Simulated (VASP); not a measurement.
# InP3 (Fm-3m) in VASP: further runs

The runs below take InP3 through relaxation of cell and atoms, single point, with r2SCAN.

All numbers are computed with VASP 6.6.1; they aren't measurements. Logs are shortened: lines on timing, memory, paths and dates and some standing lists are left out, and cuts for length are marked.

### Step 1. The cell of the first run

The structure is cubic, space group Fm-3m (No. 225). Conventional cell: a = 6.971 Å, b = 6.971 Å, c = 6.971 Å, α = 90.00°, β = 90.00°, γ = 90.00°. Within 4.0 Å of In (site symmetry m-3m) lie 14 P at 3.02 to 3.49 Å. P (site symmetry m-3m) has 8 P at 3.02 Å and 6 In at 3.49 Å within 4.0 Å. Within 4.0 Å of P (site symmetry -43m) lie 4 In at 3.02 Å and 10 P at 3.02 to 3.49 Å.

### Step 2. Relaxation of cell and atoms, r2SCAN

POSCAR

```
InP3
1.0
    0.0000000000      3.4857123548      3.4857123548
    3.4857123548      0.0000000000      3.4857123548
    3.4857123548      3.4857123548      0.0000000000
In P
1 3
Direct
    0.0000000000      0.0000000000      0.0000000000
    0.5000000000      0.5000000000      0.5000000000
    0.2500000000      0.2500000000      0.2500000000
    0.7500000000      0.7500000000      0.7500000000
```

INCAR.step1

```
ALGO     = Normal         # electronic algorithm
EDIFF    = 1E-5           # SCF threshold, eV
EDIFFG   = -0.005         # ionic threshold
ENCUT    = 550            # plane-wave cutoff, eV
GGA      = PE             # functional
GGA_COMPAT= F            
IBRION   = 2              # ionic algorithm
ISIF     = 3              # what is computed and relaxed
ISMEAR   = 0              # smearing method
LASPH    = T              # aspherical terms in the spheres
LCHARG   = F              # write CHGCAR
LREAL    = F              # projectors in reciprocal space
LWAVE    = T              # write WAVECAR
NELM     = 120            # most SCF steps
NELMIN   = 4            
NSW      = 100            # ionic steps
PREC     = Accurate       # precision mode
SIGMA    = 0.1            # smearing width, eV
```

INCAR.step2

```
ALGO     = Normal         # electronic algorithm
EDIFF    = 1E-7           # SCF threshold, eV
EDIFFG   = -0.04          # ionic threshold
ENCUT    = 550            # plane-wave cutoff, eV
GGA_COMPAT= F            
IBRION   = 2              # ionic algorithm
ISIF     = 3              # what is computed and relaxed
ISMEAR   = 0              # smearing method
ISTART   = 1            
LASPH    = T              # aspherical terms in the spheres
LCHARG   = F              # write CHGCAR
LMIXTAU  = T            
LREAL    = F              # projectors in reciprocal space
LWAVE    = F              # write WAVECAR
METAGGA  = R2SCAN         # meta-GGA
NELM     = 120            # most SCF steps
NELMIN   = 4            
NSW      = 90             # ionic steps
PREC     = Accurate       # precision mode
SIGMA    = 0.1            # smearing width, eV
```

KPOINTS

```
k-points
0
Gamma
  4 4 4
```

Potentials or basis: VASP PAW PBE potentials, release 64 (In_d, P).

Launch:

```bash
> cat potpaw_PBE.64/In_d/POTCAR potpaw_PBE.64/P/POTCAR > POTCAR
> cp INCAR.step1 INCAR
> mpirun -np 1 vasp_std > vasp.out
> cp INCAR.step2 INCAR
> mpirun -np 1 vasp_std > vasp.out
```

OUTCAR:

```text
EDIFF = 1E-7
   EDIFFG = -0.04
   ENCUT = 550
   IBRION = 2
   ISIF = 3
   ISMEAR = 0
   ISTART = 1
   LASPH = T
   LREAL = F
   METAGGA = R2SCAN
   NELM = 120
   NELMIN = 4
   NSW = 90
   PREC = Accurate

 ion  position               nearest neighbor table
   1  0.000  0.000  0.000-   4 3.02   4 3.02   4 3.02   3 3.02   4 3.02   3 3.02   3 3.02   3 3.02
                             2 3.49   2 3.49   2 3.49   2 3.49   2 3.49   2 3.49
   2  0.500  0.500  0.500-   1 3.49   1 3.49   1 3.49   1 3.49   1 3.49   1 3.49
   3  0.250  0.250  0.250-   1 3.02   1 3.02   1 3.02   1 3.02
   4  0.750  0.750  0.750-   1 3.02   1 3.02   1 3.02   1 3.02

  LATTYP: Found a face centered cubic cell.
 ALAT       =     6.9714247096

  Lattice vectors:

 A1 = (   0.0000000000,   3.4857123548,   3.4857123548)
 A2 = (   3.4857123548,   0.0000000000,   3.4857123548)
 A3 = (   3.4857123548,   3.4857123548,   0.0000000000)

Analysis of symmetry for initial positions (statically):
=====================================================================
 Subroutine PRICEL returns:
 Original cell was already a primitive cell.

 Routine SETGRP: Setting up the symmetry group for a
 face centered cubic supercell.

 Subroutine GETGRP returns: Found 48 space group operations
 (whereof 48 operations were pure point group operations)
 out of a pool of 48 trial point group operations.

The static configuration has the point symmetry O_h .

Analysis of symmetry for dynamics (positions and initial velocities):
=====================================================================
 Subroutine PRICEL returns:
 Original cell was already a primitive cell.

 Routine SETGRP: Setting up the symmetry group for a
 face centered cubic supercell.

 Subroutine GETGRP returns: Found 48 space group operations
 (whereof 48 operations were pure point group operations)
 out of a pool of 48 trial point group operations.

The dynamic configuration has the point symmetry O_h .

 Subroutine INISYM returns: Found 48 space group operations
 (whereof 48 operations are pure point group operations),
 and found     1 'primitive' translations

----------------------------------------------------------------------------------------

                                     Primitive cell

  volume of cell :      84.7041

  direct lattice vectors                    reciprocal lattice vectors
     0.000000000  3.485712355  3.485712355    -0.143442702  0.143442702  0.143442702
     3.485712355  0.000000000  3.485712355     0.143442702 -0.143442702  0.143442702
[... 64 lines left out ...]
   ISTART =      1    job   : 0-new  1-cont  2-samecut
   ICHARG =      0    charge: 1-file 2-atom 10-const
   ISPIN  =      1    spin polarized calculation?
   LNONCOLLINEAR =      F non collinear calculations
   LSORBIT =      F    spin-orbit coupling
   LASPH  =      T    aspherical Exc in radial PAW
   ENCUT  =  550.0 eV  40.42 Ry    6.36 a.u.   9.43  9.43  9.43*2*pi/ulx,y,z
   NELM   =    120;   NELMIN=  4; NELMDL=  0     # of ELM steps
   EDIFF  = 0.1E-06   stopping-criterion for ELM
   LREAL  =      F    real-space projection
   EDIFFG = -.4E-01   stopping-criterion for IOM
   NSW    =     90    number of steps for IOM
   IBRION =      2    ionic relax: 0-MD 1-quasi-New 2-CG
   NFREE  =      1    steps in history (QN), initial steepest desc. (CG)
   ISIF   =      3    stress and relaxation
   ISYM   =      2    0-nonsym 1-usesym 2-fastsym
   POTIM  = 0.5000    time-step for ionic-motion
   TEBEG  =    0.0;   TEEND  =   0.0 temperature during run
   PSTRESS=    0.0 pullay stress
   NELECT =      28.0000    total number of electrons
   NUPDOWN=      -1.0000    fix difference up-down
   EMIN   =  10.00;   EMAX   =-10.00  energy-range for DOS
   EFERMI =   0.00;   METHOD = LEGACY
   ISMEAR =     0;   SIGMA  =   0.10  broadening in eV -4-tet -1-fermi 0-gaus
   EFERMI_NEDOS =   21; number of points for ismear=-14 and -15
   IALGO  =     38    algorithm
   IMIX   =      4    mixing-type and parameters
     AMIX     =   0.40;   BMIX     =  1.00
     AMIX_MAG =   1.60;   BMIX_MAG =  1.00
  volume/ion in A,a.u.               =      21.18       142.90
  Fermi-wavevector in a.u.,A,eV,Ry     =   1.131947  2.139069 17.433189  1.281303
  Thomas-Fermi vector in A             =   2.268647
   LORBIT       =      0    0 simple, 1 ext, 2 COOP (PROOUT), +10 PAW based schemes
   METAGGA = R2SCAN    functional components
   LHFCALC =     F    Hartree Fock is set to
   AEXX    =    0.0000 exact exchange contribution
   IVDW    =     0    specifies the selected vdW correction
   LEPSILON=     F    determine dielectric tensor
   LRPA    =     F    only Hartree local field effects (RPA)
 conjugate gradient relaxation of ions
 non-spin polarized calculation
 Gauss-broadening in eV      SIGMA  =   0.10
  energy-cutoff  :      550.00
  volume of cell :       84.70
 maximum number of plane-waves:      2502
 NGX is ok and might be reduce to    40
   NGX = 19   NGY = 19   NGZ = 19

--------------------------------------- Ionic step        1  -------------------------------------------

 number of electron      28.0000000 magnetization

 Free energy of the ion-electron system (eV)
  ---------------------------------------------------
  ext. energy  EPLUGINS =         0.00000000
  ---------------------------------------------------
  free energy    TOTEN  =       -45.78149540 eV

  energy without entropy =      -45.75161776  energy(sigma->0) =      -45.76655658

------------------------ aborting loop because EDIFF is reached ----------------------------------------

  FORCE on cell =-STRESS in cart. coord.  units (eV):
  Direction    XX          YY          ZZ          XY          YZ          ZX
  --------------------------------------------------------------------------------------
  -------------------------------------------------------------------------------------
  Total       -6.1748501     -6.1748501     -6.1748501      0.0000000      0.0000000     -0.0000000
  in kB     -116.7971826   -116.7971826   -116.7971826      0.0000000      0.0000000     -0.0000000
  external PRESSURE =    -116.7971826 kB  Pullay stress =       0.0000000 kB
[... 63 lines left out ...]
--------------------------------------- Ionic step        3  -------------------------------------------

 number of electron      28.0000002 magnetization

 Free energy of the ion-electron system (eV)
  ---------------------------------------------------
  ext. energy  EPLUGINS =         0.00000000
  ---------------------------------------------------
  free energy    TOTEN  =       -46.51309751 eV

  energy without entropy =      -46.46881142  energy(sigma->0) =      -46.49095447

 E-fermi :   8.9377     XC(G=0): -11.9217

 val. band max:        8.9076492969   @ k =   0.5000   0.0000   0.0000
 cond. band min:       8.9458140897   @ k =   0.5000   0.2500   0.0000
 fundamental gap:      0.0381647928
 Fermi energy:         8.9377066784

 k-point     1 :       0.0000    0.0000    0.0000
  band No.  band energies     occupation
      1      -6.2449      2.00000
      2      -6.1964      2.00000
      3      -6.1964      2.00000
      4      -6.1964      2.00000
      5      -6.0729      2.00000
      6      -6.0729      2.00000
[... 188 lines left out ...]
  FREE ENERGIE OF THE ION-ELECTRON SYSTEM (eV)
  ---------------------------------------------------
  free  energy   TOTEN  =       -46.5130975121 eV

  energy  without entropy=      -46.4688114189  energy(sigma->0) =      -46.49095447

 reached required accuracy - stopping structural energy minimisation
```

OUTCAR.step1:

```text
EDIFF = 1E-5
   EDIFFG = -0.005
   ENCUT = 550
   GGA = PE
   IBRION = 2
   ISIF = 3
   ISMEAR = 0
   LASPH = T
   LREAL = F
   NELM = 120
   NELMIN = 4
   NSW = 100
   PREC = Accurate

[... 269 lines left out ...]
 fundamental gap:      0.0175987968
 Fermi energy:         8.9258375394

 k-point     1 :       0.0000    0.0000    0.0000
  band No.  band energies     occupation
      1      -5.5497      2.00000
      2      -5.5497      2.00000
      3      -5.5497      2.00000
      4      -5.4821      2.00000
      5      -5.4451      2.00000
      6      -5.4451      2.00000
[... 188 lines left out ...]
  FREE ENERGIE OF THE ION-ELECTRON SYSTEM (eV)
  ---------------------------------------------------
  free  energy   TOTEN  =       -16.1400580520 eV

  energy  without entropy=      -16.0974085672  energy(sigma->0) =      -16.11873331

 reached required accuracy - stopping structural energy minimisation
```

OSZICAR.step1:

```text
N       E                     dE             d eps       ncg     rms          rms(c)
DAV:   1     0.182103040300E+03    0.18210E+03   -0.12846E+04   288   0.163E+03
DAV:   2     0.414294821798E+01   -0.17796E+03   -0.17357E+03   300   0.358E+02
DAV:   3    -0.147597892598E+02   -0.18903E+02   -0.18043E+02   380   0.108E+02
[... 22 lines left out ...]
DAV:   1    -0.161480801778E+02   -0.89529E-02   -0.22456E-01   370   0.855E+00    0.621E-01
DAV:   2    -0.161413719082E+02    0.67083E-02   -0.15375E-02   374   0.288E+00    0.213E-01
DAV:   3    -0.161400796064E+02    0.12923E-02   -0.35771E-03   376   0.123E+00    0.106E-01
DAV:   4    -0.161400574587E+02    0.22148E-04   -0.19452E-04   300   0.118E-01    0.551E-02
DAV:   5    -0.161400580520E+02   -0.59323E-06   -0.14005E-05   160   0.842E-02
   3 F= -.16140058E+02 E0= -.16118733E+02  d E =-.676685E+00
```

It took 6 min on 1 thread of Intel Xeon 8481C, shared host; peak memory 0.27 GiB.

What came out:

- Free energy: -46.5131 eV
- Relaxed volume: 16.92 Å³/atom
- Relaxed cell: a = 4.574 Å, b = 4.574 Å, c = 4.574 Å, α = 60.00°, β = 60.00°, γ = 60.00°
- Space group after relaxing (to 0.1 Å): Fm-3m (No. 225)
- Energy gained by relaxing: 182.9 meV/atom
- Ionic steps: 3
- Pressure after relaxing: 0.0 GPa
- Band gap on the k mesh: zero (bands 14 and 15 overlap by 2.06 eV)

Step by step:
| step | energy change (eV) | largest force (eV/Å) | pressure (GPa) | volume (Å³) |
| --- | --- | --- | --- | --- |
| 1 | 0.0000 | 0.0000 | -11.68 | 84.70 |
| 2 | -0.7305 | 0.0000 | 0.64 | 67.15 |
| 3 | -0.7316 | 0.0000 | 0.05 | 67.68 |

Final structure:
```
In P
1.0
     0.00000    3.23449    3.23449
     3.23449    0.00000    3.23449
     3.23449    3.23449    0.00000
In P
1 3
Cartesian
  0.0000 0.0000 0.0000
  3.2345 3.2345 3.2345
  1.6172 1.6172 1.6172
  4.8517 4.8517 4.8517
```

Levels at points of the mesh, in eV from the Fermi level:
```
           k point  band 12  band 13  band 14  band 15  band 16  band 17
(0.00, 0.00, 0.00)    -3.15    -3.15    -3.15    -0.71    -0.71    -0.71
(0.50, 0.00, 0.00)    -3.49    -3.49    -0.03     1.03     2.28     2.28
(0.50, 0.50, 0.00)     0.72     0.87     0.87     1.78     2.09     2.09
```

Caveat: the k points lie up to 0.42 Å⁻¹ apart in the final cell, too coarse for converged energies and pressures of a metal; the volume moved by over 15 % at a fixed basis, so the end points are rough; the PAW data sets were made with another functional, which shifts forces and pressure a little; spin-orbit coupling is left out, which moves the levels of the heavy elements.

### Step 3. Single point, r2SCAN

This run uses another cell than the first one, of 17.31 Å³/atom.

POSCAR

```
InP3
1.0
    0.0000000000      3.2588756553      3.2588756553
    3.2588756553      0.0000000000      3.2588756553
    3.2588756553      3.2588756553      0.0000000000
In P
1 3
Direct
    0.0000000000      0.0000000000      0.0000000000
    0.5000000000      0.5000000000      0.5000000000
    0.2500000000      0.2500000000      0.2500000000
    0.7500000000      0.7500000000      0.7500000000
```

INCAR.step1

```
ALGO = Normal
EDIFF = 1E-5
ENCUT = 550
GGA = PE
GGA_COMPAT = F
ISMEAR = 0
LASPH = T
LCHARG = F
LREAL = F
LWAVE = T
NBANDS = 22
NELM = 120
PREC = Accurate
SIGMA = 0.1
```

INCAR.step2

```
ALGO = Normal
EDIFF = 1E-6
ENCUT = 550
GGA_COMPAT = F
ISIF = 2
ISMEAR = 0
ISTART = 1
LASPH = T
LCHARG = F
LMIXTAU = T
LREAL = F
LWAVE = F
METAGGA = R2SCAN
NBANDS = 22
NELM = 120
PREC = Accurate
SIGMA = 0.1
```

KPOINTS

```
k-points
0
Gamma
  6 6 6
```

Potentials or basis: VASP PAW PBE potentials, release 64 (In_d, P).

Launch:

```bash
> cat potpaw_PBE.64/In_d/POTCAR potpaw_PBE.64/P/POTCAR > POTCAR
> cp INCAR.step1 INCAR
> mpirun -np 1 vasp_std > vasp.out
> cp INCAR.step2 INCAR
> mpirun -np 1 vasp_std > vasp.out
```

Wall time 2.6 min (1 thread of Intel Xeon 8481C, shared host); peak memory 0.22 GiB.

It converged, with:

- Free energy: -46.5944 eV
- Pressure: 0.0 GPa
- Band gap on the k mesh: zero (bands 14 and 15 overlap by 2.68 eV)

Levels at points of the mesh, in eV from the Fermi level:
```tsv
k point	band 10	band 11	band 12	band 13	band 14	band 15	band 16	band 17	band 18	band 19
(0.00, 0.00, 0.00)	-3.36	-3.36	-3.27	-3.27	-3.27	-0.88	-0.88	-0.88	0.10	4.11
(0.50, 0.00, 0.00)	-4.48	-4.48	-3.59	-3.59	-0.28	0.72	2.03	2.03	4.06	4.06
(0.50, 0.50, 0.00)	-6.65	-6.53	0.43	0.65	0.65	1.53	1.84	1.84	2.77	6.48
```

Caveat: the PAW data sets were made with another functional, which shifts forces and pressure a little; spin-orbit coupling is left out, which moves the levels of the heavy elements.

The gap in the log of VASP goes by the Fermi energy; the results here count the filled bands.